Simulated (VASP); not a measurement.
# Si4O7 (a cell with a defect) in VASP: notebook

Si4O7 (a cell with a defect) is run at these levels: PBE; tasks: single point.

Program: VASP 6.6.1. These are calculated values, not measurements. Logs are shortened: lines on timing, memory, paths and dates and some standing lists are left out, and cuts for length are marked.

**1. The cell of the first run**

The cell holds a defect, 11 atoms: a = 5.018 Å, b = 5.018 Å, c = 5.018 Å, α = 106.70°, β = 106.70°, γ = 115.16°.

**2. Single point, PBE**

The input, INCAR:

```
  PREC = Accurate
  ENCUT = 520
  EDIFF = 1E-6
  ISMEAR = 0
  SIGMA = 0.05
  LREAL = False
  LASPH = True
  NELM = 80
  ALGO = Normal
  ISIF = 2
  LWAVE = False
  LCHARG = True
  GGA = PE
  LELF = True
  LVHAR = True
  NBANDS = 40
```

The input, KPOINTS:

```
regular mesh
0
Gamma
  6 6 6
```

The input, POSCAR:

```
Si4O7
1.0
    0.0000000000      4.2357990674     -2.6899428419
    0.0000000000     -4.2357990674     -2.6899428419
   -4.2357990674      0.0000000000      2.6899428419
Si O
4 7
Direct
    0.2500000000      0.7500000000      0.5000000000
    0.7500000000      0.2500000000      0.5000000000
    0.0000000000      0.0000000000      1.0000000000
    0.5000000000      0.5000000000      1.0000000000
    1.0000000000      0.3069827092      0.3069827092
    0.5569827092      0.7500000000      0.8069827092
    0.0569827092      0.2500000000      0.8069827092
    0.0000000000      0.6930172908      0.6930172908
    0.4373990506      0.0482543227      0.4856533733
    0.9430172908      0.7500000000      0.1930172908
    0.4430172908      0.2500000000      0.1930172908
```

Potentials or basis: VASP PAW PBE potentials, release 64 (Si, O).

Launch:

```sh
> cat potpaw_PBE.64/Si/POTCAR potpaw_PBE.64/O/POTCAR > POTCAR
> mpirun -np 1 vasp_std > vasp.out
```

OUTCAR:

```text
PREC = Accurate
   ENCUT = 520
   EDIFF = 1E-6
   ISMEAR = 0
   LREAL = False
   LASPH = True
   NELM = 80
   ISIF = 2
   GGA = PE

 ion  position               nearest neighbor table
   1  0.250  0.750  0.500-   9 1.43   8 1.77   5 1.77   6 1.84  10 1.84   2 2.69   2 2.69
   2  0.750  0.250  0.500-   9 1.43   8 1.77   5 1.77   7 1.84  11 1.84   1 2.69   1 2.69
   3  0.000  0.000  0.000-   6 1.77   7 1.77  10 1.77  11 1.77   5 1.84   8 1.84   4 2.69   4 2.69

   4  0.500  0.500  0.000-   6 1.77   7 1.77  10 1.77  11 1.77   3 2.69   3 2.69
   5  0.000  0.307  0.307-   1 1.77   2 1.77   3 1.84
   6  0.557  0.750  0.807-   3 1.77   4 1.77   1 1.84
   7  0.057  0.250  0.807-   3 1.77   4 1.77   2 1.84
   8  0.000  0.693  0.693-   1 1.77   2 1.77   3 1.84
   9  0.437  0.048  0.486-   1 1.43   2 1.43
  10  0.943  0.750  0.193-   3 1.77   4 1.77   1 1.84
  11  0.443  0.250  0.193-   3 1.77   4 1.77   2 1.84

  LATTYP: Found a body centered tetragonal cell.
 ALAT       =     5.9903244886
 C/A-ratio  =     0.8980958701

  Lattice vectors:

 A1 = (   0.0000000000,   4.2357990674,  -2.6899428419)
 A2 = (   0.0000000000,  -4.2357990674,  -2.6899428419)
 A3 = (  -4.2357990674,   0.0000000000,   2.6899428419)

Analysis of symmetry for initial positions (statically):
=====================================================================
 Subroutine PRICEL returns:
 Original cell was already a primitive cell.

 Routine SETGRP: Setting up the symmetry group for a
 body centered tetragonal supercell.

 Subroutine GETGRP returns: Found  2 space group operations
 (whereof  2 operations were pure point group operations)
 out of a pool of 16 trial point group operations.

The static configuration has the point symmetry C_1h.

Analysis of symmetry for dynamics (positions and initial velocities):
=====================================================================
 Subroutine PRICEL returns:
 Original cell was already a primitive cell.

 Routine SETGRP: Setting up the symmetry group for a
 body centered tetragonal supercell.

 Subroutine GETGRP returns: Found  2 space group operations
 (whereof  2 operations were pure point group operations)
 out of a pool of 16 trial point group operations.

The dynamic configuration has the point symmetry C_1h.

 Subroutine INISYM returns: Found  2 space group operations
 (whereof  2 operations are pure point group operations),
 and found     1 'primitive' translations

----------------------------------------------------------------------------------------

                                     Primitive cell

  volume of cell :      96.5259

  direct lattice vectors                    reciprocal lattice vectors
     0.000000000  4.235799067 -2.689942842    -0.118041482  0.118041482 -0.185877556
     0.000000000 -4.235799067 -2.689942842    -0.118041482 -0.118041482 -0.185877556
    -4.235799067  0.000000000  2.689942842    -0.236082964  0.000000000  0.000000000

  length of vectors
     5.017747127  5.017747127  5.017747127     0.249836044  0.249836044  0.236082964

  position of ions in fractional coordinates (direct lattice)
     0.250000000  0.750000000  0.500000000
     0.750000000  0.250000000  0.500000000
     0.000000000  0.000000000  0.000000000
     0.500000000  0.500000000  0.000000000
     0.000000000  0.306982709  0.306982709
     0.556982709  0.750000000  0.806982709
     0.056982709  0.250000000  0.806982709
     0.000000000  0.693017291  0.693017291
     0.437399051  0.048254323  0.485653373
     0.943017291  0.750000000  0.193017291
     0.443017291  0.250000000  0.193017291

  ion indices of the primitive-cell ions
   primitive index   ion index
                 1           1
                 2           2
                 3           3
                 4           4
                 5           5
                 6           6
                 7           7
                 8           8
                 9           9
                10          10
                11          11

----------------------------------------------------------------------------------------

 KPOINTS: regular mesh

Automatic generation of k-mesh.
 Grid dimensions read from file:
 generate k-points for:    6    6    6

 Generating k-lattice:

  Cartesian coordinates                     Fractional coordinates (reciprocal lattice)
    -0.019673580  0.019673580 -0.030979593     0.166666667  0.000000000  0.000000000
    -0.019673580 -0.019673580 -0.030979593     0.000000000  0.166666667  0.000000000
    -0.039347161  0.000000000  0.000000000     0.000000000  0.000000000  0.166666667

  Length of vectors
     0.041639341  0.041639341  0.039347161

  Shift w.r.t. Gamma in fractional coordinates (k-lattice)
     0.000000000  0.000000000  0.000000000

 Subroutine IBZKPT returns following result:
 ===========================================

 Found     68 irreducible k-points:

 Following reciprocal coordinates:
            Coordinates               Weight
  0.000000  0.000000  0.000000      1.000000
  0.166667  0.000000 -0.000000      4.000000
  0.166667  0.000000 -0.166667      4.000000
  0.333333  0.000000  0.000000      4.000000
  0.333333  0.000000 -0.333333      4.000000
  0.500000 -0.000000  0.000000      2.000000
[... 16 lines left out ...]
  0.000000  0.000000  0.166667      2.000000
  0.333333  0.333333  0.000000      4.000000
 [... further k-points ...]
   k-points           NKPTS =     68   k-points in BZ     NKDIM =     68   number of bands    NBANDS=     40
   number of dos      NEDOS =    301   number of ions     NIONS =     11
   total plane-waves  NPLWV =  64000
   dimension x,y,z NGX =    40 NGY =   40 NGZ =   40
   dimension x,y,z NGXF=    80 NGYF=   80 NGZF=   80
   ions per type =               4   7
   NGX,Y,Z   is equivalent  to a cutoff of  13.25, 13.25, 13.25 a.u.
   NGXF,Y,Z  is equivalent  to a cutoff of  26.51, 26.51, 26.51 a.u.
 SYSTEM =  unknown system
   PREC   = accura    normal or accurate (medium, high low for compatibility)
   ISTART =      0    job   : 0-new  1-cont  2-samecut
   ICHARG =      2    charge: 1-file 2-atom 10-const
   ISPIN  =      1    spin polarized calculation?
   LNONCOLLINEAR =      F non collinear calculations
   LSORBIT =      F    spin-orbit coupling
   LASPH  =      T    aspherical Exc in radial PAW
   ENCUT  =  520.0 eV  38.22 Ry    6.18 a.u.   9.33  9.33  9.33*2*pi/ulx,y,z
   NELM   =     80;   NELMIN=  2; NELMDL= -5     # of ELM steps
   EDIFF  = 0.1E-05   stopping-criterion for ELM
   LREAL  =      F    real-space projection
   EDIFFG = 0.1E-04   stopping-criterion for IOM
   NSW    =      0    number of steps for IOM
   IBRION =     -1    ionic relax: 0-MD 1-quasi-New 2-CG
   NFREE  =      0    steps in history (QN), initial steepest desc. (CG)
   ISIF   =      2    stress and relaxation
   ISYM   =      2    0-nonsym 1-usesym 2-fastsym
   POTIM  = 0.5000    time-step for ionic-motion
   TEBEG  =    0.0;   TEEND  =   0.0 temperature during run
   PSTRESS=    0.0 pullay stress
   NELECT =      58.0000    total number of electrons
   NUPDOWN=      -1.0000    fix difference up-down
   EMIN   =  10.00;   EMAX   =-10.00  energy-range for DOS
   EFERMI =   0.00;   METHOD = LEGACY
   ISMEAR =     0;   SIGMA  =   0.05  broadening in eV -4-tet -1-fermi 0-gaus
   EFERMI_NEDOS =   21; number of points for ismear=-14 and -15
   IALGO  =     38    algorithm
   IMIX   =      4    mixing-type and parameters
     AMIX     =   0.40;   BMIX     =  1.00
     AMIX_MAG =   1.60;   BMIX_MAG =  1.00
  volume/ion in A,a.u.               =       8.78        59.22
  Fermi-wavevector in a.u.,A,eV,Ry     =   1.381453  2.610568 25.965543  1.908414
  Thomas-Fermi vector in A             =   2.506236
   LORBIT       =      0    0 simple, 1 ext, 2 COOP (PROOUT), +10 PAW based schemes
   GGA     = PE    functional components
   LHFCALC =     F    Hartree Fock is set to
   AEXX    =    0.0000 exact exchange contribution
   IVDW    =     0    specifies the selected vdW correction
   LEPSILON=     F    determine dielectric tensor
   LRPA    =     F    only Hartree local field effects (RPA)
 non-spin polarized calculation
 Gauss-broadening in eV      SIGMA  =   0.05
  energy-cutoff  :      520.00
  volume of cell :       96.53
 maximum number of plane-waves:      2644
 NGX is ok and might be reduce to    40

 number of electron      58.0000013 magnetization

 Free energy of the ion-electron system (eV)
  ---------------------------------------------------
  ext. energy  EPLUGINS =         0.00000000
  ---------------------------------------------------
  free energy    TOTEN  =       -74.44470854 eV

  energy without entropy =      -74.44432966  energy(sigma->0) =      -74.44451910

 E-fermi :  10.8998     XC(G=0): -11.6659

 val. band max:       10.8685983823   @ k =  -0.3333  -0.3333   0.3333
 cond. band min:      10.9321183350   @ k =  -0.1667   0.1667   0.1667
 fundamental gap:      0.0635199527
 Fermi energy:        10.8997714604

 k-point     1 :       0.0000    0.0000    0.0000
  band No.  band energies     occupation
      1     -15.7005      2.00000
      2     -13.7531      2.00000
      3     -12.2774      2.00000
      4     -11.8905      2.00000
      5     -11.5782      2.00000
      6     -11.4883      2.00000
[... 32 lines left out ...]
     39      18.5507      0.00000
     40      18.6498      0.00000

 k-point     2 :       0.1667    0.0000   -0.0000
  band No.  band energies     occupation
      1     -15.6044      2.00000
      2     -13.8100      2.00000
      3     -12.3494      2.00000
      4     -12.1174      2.00000
      5     -11.5802      2.00000
      6     -11.2880      2.00000
[... 935 lines left out ...]
     39      18.6506      0.00000
     40      18.6820      0.00000

 k-point    24 :       0.3333    0.3333    0.0000
  band No.  band energies     occupation
      1     -15.2905      2.00000
      2     -13.5541      2.00000
      3     -13.2630      2.00000
      4     -12.5360      2.00000
      5     -11.3558      2.00000
      6     -11.2134      2.00000
[... 32 lines left out ...]
     39      17.8242      0.00000
     40      18.5076      0.00000

 [... further k-points ...]

------------------------ aborting loop because EDIFF is reached ----------------------------------------

  FORCE on cell =-STRESS in cart. coord.  units (eV):
  Direction    XX          YY          ZZ          XY          YZ          ZX
  --------------------------------------------------------------------------------------
  -------------------------------------------------------------------------------------
  Total        6.9038883      8.3132570     39.4339658     -3.1852990      0.0000000      0.0000000
  in kB      114.5936598    137.9869586    654.5416544    -52.8709403      0.0000000      0.0000000
  external PRESSURE =     302.3740909 kB  Pullay stress =       0.0000000 kB

 VOLUME and BASIS-vectors are now :
 -----------------------------------------------------------------------------
  energy-cutoff  :      520.00
  volume of cell :       96.53
      direct lattice vectors                 reciprocal lattice vectors
     0.000000000  4.235799067 -2.689942842    -0.118041482  0.118041482 -0.185877556
     0.000000000 -4.235799067 -2.689942842    -0.118041482 -0.118041482 -0.185877556
    -4.235799067  0.000000000  2.689942842    -0.236082964  0.000000000  0.000000000

 POSITION                                       TOTAL-FORCE (eV/Angst)
 -----------------------------------------------------------------------------------
     -2.11790     -2.11790     -1.34497         1.250859      4.692147     11.439596
     -2.11790      2.11790     -1.34497         1.250859      4.692147    -11.439596
      0.00000      0.00000      0.00000        -0.388566      0.127227      0.000000
      0.00000      0.00000     -2.68994        -3.169533     -2.261449      0.000000
     -1.30032     -1.30032      0.00000         0.103847      0.145665      0.000000
     -3.41822     -0.81758     -1.34497         1.448394     -0.712983     -1.139881
     -3.41822     -0.81758      1.34497         1.448394     -0.712983      1.139881
     -2.93548     -2.93548      0.00000        -0.136253     -0.081520      0.000000
     -2.05713      1.64834      0.00000        -6.690642     -5.120148      0.000000
     -0.81758      0.81758     -4.03491         2.441320     -0.384051      2.013239
     -0.81758      0.81758     -1.34497         2.441320     -0.384051     -2.013239
 -----------------------------------------------------------------------------------
    total drift:                               -0.000104     -0.000707     -0.000001

  FREE ENERGIE OF THE ION-ELECTRON SYSTEM (eV)
  ---------------------------------------------------
  free  energy   TOTEN  =       -74.4447085405 eV

  energy  without entropy=      -74.4443296552  energy(sigma->0) =      -74.44451910
```

Wall time 3.1 min (1 thread of Intel Xeon Platinum 8559C (Emerald Rapids), shared host); peak memory 0.34 GiB.

What came out:

| Property | Result |
| --- | --- |
| Free energy | -74.4447 eV |
| Pressure | 30.2 GPa |
| Largest force | 12.428 eV/Å |
| Band gap on the k mesh | 0.06 eV |

Forces on the atoms (eV/Å):
```
Si    1.251   4.692  11.440
Si    1.251   4.692 -11.440
Si   -0.389   0.127   0.000
Si   -3.170  -2.261   0.000
O     0.104   0.146   0.000
O     1.448  -0.713  -1.140
O     1.448  -0.713   1.140
O    -0.136  -0.082   0.000
O    -6.691  -5.120   0.000
O     2.441  -0.384   2.013
O     2.441  -0.384  -2.013
```

Stress tensor (GPa, compression positive):
```
11.46 -5.29  0.00
-5.29 13.80  0.00
 0.00  0.00 65.45
```

Caveat: the cell differs from its parent crystal (atoms taken out, atom 9 moved 0.375 of the way to it and -0.375 Å across, host rigid).

**3. Single point, PBE**

The input, INCAR:

```
SYSTEM = Si4O7
ALGO = Normal
EDIFF = 1E-6
ENCUT = 520
GGA = PE
ISIF = 2
ISMEAR = 0
LASPH = .True.
LCHARG = .True.
LELF = .True.
LREAL = .False.
LVHAR = .True.
LWAVE = .False.
NBANDS = 40
NELM = 100
PREC = Accurate
SIGMA = 0.05
```

The input, KPOINTS:

```
k-points
0
Gamma
  6 6 6
  0 0 0
```

Changes to POSCAR since step 2:

```diff
@@ -16,3 +16,3 @@
     0.0000000000      0.6930172908      0.6930172908
-    0.4373990506      0.0482543227      0.4856533733
+    0.4582660338      0.1930172908      0.6512833246
     0.9430172908      0.7500000000      0.1930172908
```

Potentials or basis: VASP PAW PBE potentials, release 64 (Si, O).

Launch:

```sh
> cat potpaw_PBE.64/Si/POTCAR potpaw_PBE.64/O/POTCAR > POTCAR
> mpirun -np 1 vasp_std > vasp.out
```

Run time: 3.2 min. Hardware: 1 thread of Intel Xeon Platinum 8559C (Emerald Rapids), shared host; peak memory 0.34 GiB.

It converged, with:

```yaml
Free_energy: -80.9909 eV
Pressure: -1.0 GPa
Largest_force: 2.758 eV/Å
Band_gap_on_the_k_mesh: 1.77 eV
```

Forces on the atoms (eV/Å):
```
Si   0.527  0.162 -1.318
Si   0.527  0.162  1.318
Si  -0.193 -0.082  0.000
Si   0.250  0.010  0.000
O    0.277  0.122  0.000
O   -0.121 -0.753 -0.570
O   -0.121 -0.753  0.570
O   -0.101 -0.057  0.000
O   -2.416  1.330  0.000
O    0.686 -0.071  0.547
O    0.686 -0.071 -0.547
```

Stress tensor (GPa, compression positive):
```
 1.13 -2.38  0.00
-2.38 -1.35  0.00
 0.00  0.00 -2.92
```

Levels at points of the mesh, in eV from the valence-band top:
```tsv
k point	band 27	band 28	band 29	band 30	band 31	band 32
(0.00, 0.00, 0.00)	-2.93	-2.44	-2.14	3.82	3.83	4.00
(0.50, 0.00, 0.00)	-3.19	-2.90	-0.19	3.01	3.71	5.56
(0.50, 0.00, 0.50)	-3.10	-2.83	-0.44	1.77	4.06	6.18
(0.50, 0.50, 0.00)	-3.30	-2.90	-0.71	2.61	4.59	5.91
(0.00, 0.00, 0.50)	-3.37	-3.27	-0.62	2.46	4.50	5.87
(0.50, 0.50, 0.50)	-4.15	-4.08	-0.02	2.58	3.78	5.66
```

Caveat: the cell differs from its parent crystal (atoms taken out, atom 9 moved 0.000 of the way to it and -0.250 Å across, host rigid).
